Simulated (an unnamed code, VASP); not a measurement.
# One calculation of Sn, two programs

Contents of POSCAR:

```
Sn
1.0
    0.0000000000      3.2333428000      3.2333428000
    3.2333428000      0.0000000000      3.2333428000
    3.2333428000      3.2333428000      0.0000000000
Sn
2
Direct
    0.7500000000      0.7500000000      0.7500000000
    0.5000000000      0.5000000000      0.5000000000
```

INCAR.step1

```
SYSTEM = Sn
PREC = Accurate ; ENCUT = 600
ISMEAR = -1 ; SIGMA = 0.05
LREAL = .False. ; LASPH = .True.
NELM = 60 ; GGA = PE
ALGO = Normal ; EDIFF = 1E-4
LWAVE = .True. ; LCHARG = .False.
```

File INCAR.step2:

```
SYSTEM = Sn
PREC = Accurate ; ENCUT = 600
EDIFF = 1E-6 ; ISMEAR = -1
SIGMA = 0.05 ; LREAL = .False.
LASPH = .True. ; NELM = 60
ALGO = Normal ; ISIF = 3
LWAVE = .False. ; LCHARG = .False.
METAGGA = R2SCAN ; LMIXTAU = .True.
IVDW = 12 ; VDW_S6 = 1.0
VDW_S8 = 0.78981345 ; VDW_A1 = 0.49484001
VDW_A2 = 5.73083694 ; IBRION = 2
NSW = 60 ; EDIFFG = -0.01
ISTART = 1
```

File KPOINTS:

```
Automatic mesh
0
Gamma
  7 7 7
  0 0 0
```

input.yaml

```yaml
crystal:
  lattice:
    - [0.0, 3.2333428, 3.2333428]
    - [3.2333428, 0.0, 3.2333428]
    - [3.2333428, 3.2333428, 0.0]
  atoms:
    - { symbol: Sn, position: [0.75, 0.75, 0.75] }
    - { symbol: Sn, position: [0.5, 0.5, 0.5] }
hamiltonian:
  xc: r2scan
  pseudopotentials: { kind: paw }
  dispersion: d3bj
kpoints:
  mp_grid: { grid: [7, 7, 7] }
scf:
  occupations: { method: fermi_dirac, width: 0.05 }
output:
  forces: true
  stress: true
  eigenvalues: true
relax:
  f_tol: 0.01
  max_steps: 40
  cell: { stress_tol: 0.05 }
```

Alike in both runs: task relaxation of cell and atoms; functional r2SCAN; dispersion D3(BJ); k mesh 7 × 7 × 7; occupations fermi-dirac, width 0.05 eV; no spin polarisation.

|  | VASP | unnamed code |
| --- | --- | --- |
| version | VASP 6.6.1 | unnamed code |
| potentials or method | VASP PAW PBE potentials, release 64 (Sn_d) | unnamed-code PAW |
| plane-wave cutoff (eV) | 600 | 500 |
| valence electrons in the cell | 28 | 28 |

```tsv
	VASP	unnamed code	unnamed code less VASP
gap on the k mesh at the Fermi level, each at its own relaxed structure (eV)	none	none	-
relaxed volume (Å³/atom)	34.90	34.90	+0.001
relaxed length of the cell vector where the two differ most in proportion (Å)	4.622	4.622	0.0000
```

VASP's potentials were made for PBE, not for r2SCAN. A gap of «none» marks a metal or a gap that the smearing closes.

Noted on the unnamed code's run: the plane-wave basis is chosen anew once the cell has moved, so the energies of steps on either side of that aren't comparable.

How long it took:

|  | VASP | unnamed code |
| --- | --- | --- |
| wall time | not given | 10 s |
| run on | 1 core | 2 threads |
| processor | Intel Xeon Platinum 8488C (Sapphire Rapids) | Arm Neoverse V2 |
| launch command | `mpirun -np 1 vasp_std > vasp.out` | `dft run input.yaml --threads 2 --pin off --max-ram 5632MiB --backend cpu --events-out ev --progress --plain --runs-dir out` |

Each run was timed once on a shared host, so it is rough. The unnamed code's time covers its whole relaxation, of 5 steps. The unnamed code was a development build. These times show the scale of the cost.
